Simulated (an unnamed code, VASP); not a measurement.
# Na in VASP and in the unnamed code

The input INCAR:

```
SYSTEM = Na
PREC = Accurate
ENCUT = 970
EDIFF = 1E-7
ISMEAR = -1
SIGMA = 0.03
LREAL = .False.
LASPH = .True.
NELM = 120
ALGO = Normal
ISIF = 3
LWAVE = .False.
LCHARG = .False.
GGA = PE
IBRION = 2
NSW = 100
EDIFFG = -0.005
GGA_COMPAT = .False.
NELMIN = 4
```

File KPOINTS:

```
regular mesh
0
Gamma
  10 10 10
  0 0 0
```

Contents of POSCAR:

```
Na
1.0
    0.0000000000      3.2195088072      3.2195088072
    3.2195088072      0.0000000000      3.2195088072
    3.2195088072      3.2195088072      0.0000000000
Na
2
Direct
    0.0000000000      0.0000000000      0.0000000000
    0.2500000000      0.2500000000      0.2500000000
```

Input for the unnamed code:

```yaml
crystal:
  lattice:
    - [0.0, 3.2195088072, 3.2195088072]
    - [3.2195088072, 0.0, 3.2195088072]
    - [3.2195088072, 3.2195088072, 0.0]
  atoms:
    - { symbol: Na, position: [0.0, 0.0, 0.0] }
    - { symbol: Na, position: [0.25, 0.25, 0.25] }
kpoints:
  mp_grid: { grid: [10, 10, 10] }
scf:
  occupations: { method: fermi_dirac, width: 0.03 }
hamiltonian:
  xc: pbe
  pseudopotentials: { kind: paw, paw: { folder: soft_1 } }
output:
  forces: true
  stress: true
relax:
  f_tol: 0.005
  max_steps: 80
  cell: {}
```

Alike in both runs: task relaxation of cell and atoms; functional PBE; k mesh 10 × 10 × 10; occupations fermi-dirac, width 0.03 eV; no spin polarisation.

|  | VASP | unnamed code |
| --- | --- | --- |
| version | VASP 6.6.1 | unnamed code |
| potentials or method | VASP PAW PBE potentials, release 64 (Na_sv) | PAW with the unnamed code's earlier generated frozen-core files (soft_1), scalar-relativistic |
| plane-wave cutoff (eV) | 970 | 420 |
| valence electrons in the cell | 18 | 18 |

VASP gave:

```
relaxed volume (Å³/atom)                                        : 50.86
relaxed length of the cell vector where the two differ most in proportion (Å) : 5.240
```

**Question.** Estimate the unnamed code's values.

**Answer.** Relaxed volume (Å³/atom): 54.43; relaxed length of the cell vector where the two differ most in proportion (Å): 5.360.

One of these differences is far larger than is usual between the two programs; its cause wasn't traced.

Noted on VASP's run: the volume moved by over 15 %.

How long it took:

|  | VASP | unnamed code |
| --- | --- | --- |
| wall time | not given | 26 s |
| run on | 1 core | 1 thread |
| processor | Intel Xeon Platinum 8559C (Emerald Rapids) | Arm Neoverse V1 |
| launch command | `mpirun -np 1 vasp_std > vasp.out` | `dft run input.yaml --threads 1 --pin off --max-ram 2048MiB --backend cpu --events-out ev --progress --plain --runs-dir out` |

Each time is that of a single run on a host shared with other jobs, which can slow it. The unnamed code's time covers its whole relaxation, of 10 steps. The unnamed code was a development build.
